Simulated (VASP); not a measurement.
Input of a VASP 6.6.1 run:

File POSCAR:

```
SiC
1.0
    3.0753564068      0.0000000000      0.0000000000
   -1.5376782034      2.6633367739      0.0000000000
    0.0000000000      0.0000000000      5.0481087035
Si C
2 2
Direct
    0.3333333333      0.6666666667      0.4995917768
    0.6666666667      0.3333333333      0.9995917768
    0.3333333333      0.6666666667      0.8754082232
    0.6666666667      0.3333333333      0.3754082232
```

INCAR.step1

```
SYSTEM = SiC
ALGO     = Normal         ! electronic algorithm
EDIFF    = 1E-8           ! SCF threshold, eV
ENCUT    = 500            ! plane-wave cutoff, eV
GGA      = PE             ! functional
ISMEAR   = 0              ! smearing method
LASPH    = .True.         ! aspherical terms in the spheres
LCHARG   = .False.        ! write CHGCAR
LREAL    = .False.        ! projectors in reciprocal space
LWAVE    = .True.         ! write WAVECAR
NELM     = 80             ! most SCF steps
PREC     = Accurate       ! precision mode
SIGMA    = 0.01           ! smearing width, eV
```

The input INCAR.step2:

```
SYSTEM = SiC
ALGO     = Exact          ! electronic algorithm
EDIFF    = 1E-8           ! SCF threshold, eV
ENCUT    = 500            ! plane-wave cutoff, eV
GGA      = PE             ! functional
ISMEAR   = 0              ! smearing method
ISTART   = 1            
LASPH    = .True.         ! aspherical terms in the spheres
LCHARG   = .False.        ! write CHGCAR
LOPTICS  = .True.         ! frequency-dependent dielectric function
LREAL    = .False.        ! projectors in reciprocal space
LWAVE    = .True.         ! write WAVECAR
NBANDS   = 131            ! bands
NELM     = 1              ! most SCF steps
PREC     = Accurate       ! precision mode
SIGMA    = 0.01           ! smearing width, eV
```

The input INCAR.step3:

```
SYSTEM = SiC
ALGO     = EVGW0          ! electronic algorithm
EDIFF    = 1E-8           ! SCF threshold, eV
ENCUT    = 500            ! plane-wave cutoff, eV
ENCUTGW  = 120.0          ! cutoff of the response function
GGA      = PE             ! functional
ISMEAR   = 0              ! smearing method
ISTART   = 1            
LASPH    = .True.         ! aspherical terms in the spheres
LCHARG   = .False.        ! write CHGCAR
LREAL    = .False.        ! projectors in reciprocal space
LWAVE    = .False.        ! write WAVECAR
NBANDS   = 131            ! bands
NBANDSGW = 16           
NELMGW   = 1            
NOMEGA   = 96             ! frequency points
OMEGAMAX = 20           
PREC     = Accurate       ! precision mode
PRECFOCK = Fast         
SIGMA    = 0.01           ! smearing width, eV
```

Contents of KPOINTS:

```
k-points
0
Gamma
  6 6 4
  0 0 0
```

Potentials or basis: VASP PAW PBE potentials, release 64 (Si_GW, C_GW).

Launch:

```sh
$ cat potpaw_PBE.64/Si_GW/POTCAR potpaw_PBE.64/C_GW/POTCAR > POTCAR
$ cp INCAR.step1 INCAR
$ mpirun -np 1 vasp_std > vasp.out
$ cp INCAR.step2 INCAR
$ mpirun -np 1 vasp_std > vasp.out
$ cp INCAR.step3 INCAR
$ mpirun -np 1 vasp_std > vasp.out
```

(1) Estimate the quasiparticle gap.

(2) Estimate the least direct quasiparticle gap.

(3) Predict the band gap of the starting levels on the mesh.

(4) Estimate the least direct gap of the starting levels on the mesh.

Answers

(1) 2.95 eV.

(2) 4.88 eV.

(3) 2.27 eV.

(4) 3.97 eV.

Caveat: the k points lie up to 0.39 Å⁻¹ apart; bands, screening cutoff and mesh are small and nothing is extrapolated, so the quasiparticle values aren't converged.

The VASP run behind this (4 atoms in its input) took 31 min (wall time) on one MPI rank of Intel Xeon 8259CL. The host was shared with other jobs.
